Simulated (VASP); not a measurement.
# C: single point with LDA

Crystal: C.

```xyz
8
Lattice="2.5189 0.0000 0.0000 0.0000 4.3605 0.0000 0.0000 0.0000 6.6141" Properties=species:S:1:pos:R:3 pbc="T T T"
C     1.2595    2.9070    3.3070
C     0.0000    3.6337    3.3070
C     1.2595    0.7268    0.0000
C     0.0000    1.4535    0.0000
C     0.0000    2.9070    0.0000
C     1.2595    3.6337    0.0000
C     0.0000    0.7268    3.3070
C     1.2595    1.4535    3.3070
```

This cell differs from its parent crystal: biaxial strain in the a-b plane: +3.0 %.

```yaml
Program: VASP 6.6.1
Task: single point
Functional: LDA
Potentials_or_basis: VASP PAW LDA potentials, release 64 (C)
Cutoff: 520 eV
k_mesh: 14 × 8 × 6
Occupations: gaussian, width 0.1 eV
Spin: no spin polarisation
Dipole_correction: no
Further_INCAR_settings: ALGO = Normal; EDIFF = 1e-06; NBANDS = 26
```

| Quantity | Value |
| --- | --- |
| Pressure | -21.9 GPa |
| Largest force | 0.006 eV/Å |
| Band gap on the k mesh | zero (bands 16 and 17 overlap by 0.31 eV) |

Forces on the atoms (eV/Å):
```
C    0.000  0.006  0.000
C    0.000 -0.006  0.000
C    0.000  0.006  0.000
C    0.000 -0.006  0.000
C    0.000  0.006  0.000
C    0.000 -0.006  0.000
C    0.000  0.006  0.000
C    0.000 -0.006  0.000
```

Stress tensor (GPa, compression positive):
```
-32.95   0.00   0.00
  0.00 -33.16   0.00
  0.00   0.00   0.51
```

Levels at points of the mesh, in eV from the Fermi level:
```
           k point  band 12  band 13  band 14  band 15  band 16  band 17  band 18  band 19  band 20  band 21
(0.00, 0.00, 0.00)    -3.00    -2.99    -2.99    -2.97    -1.32     0.80     2.50     4.29     6.64     7.11
(0.50, 0.00, 0.00)    -8.51    -3.33    -3.33    -1.74    -1.74     2.03     2.03     3.39     3.39     9.30
(0.00, 0.50, 0.00)    -4.92    -4.85    -4.85    -4.41    -4.41     6.00     6.00     6.49     6.49     7.11
(0.50, 0.50, 0.00)    -6.17    -2.36    -2.36    -2.36    -2.36     1.87     1.87     1.87     1.87     6.88
(0.00, 0.00, 0.50)    -3.00    -2.99    -2.99    -2.22    -2.22     1.58     1.58     6.87     6.87     7.07
(0.50, 0.00, 0.50)    -8.58    -2.59    -2.59    -2.59    -2.59     2.66     2.66     2.66     2.66    10.04
(0.00, 0.50, 0.50)    -5.58    -4.89    -4.89    -4.89    -4.89     6.75     6.75     6.75     6.75     7.53
(0.50, 0.50, 0.50)    -6.17    -2.22    -2.22    -2.22    -2.22     1.57     1.57     1.57     1.57     6.88
```

Run time: 97 s on 1 thread of Intel(R) Xeon(R) 6975P-C (Granite Rapids), with other jobs on the host, peak memory 0.28 GiB.

Caveat: the cell differs from its parent crystal (biaxial strain in the a-b plane: +3.0 %); the stress differs along the axes, from -33 to 1 GPa.
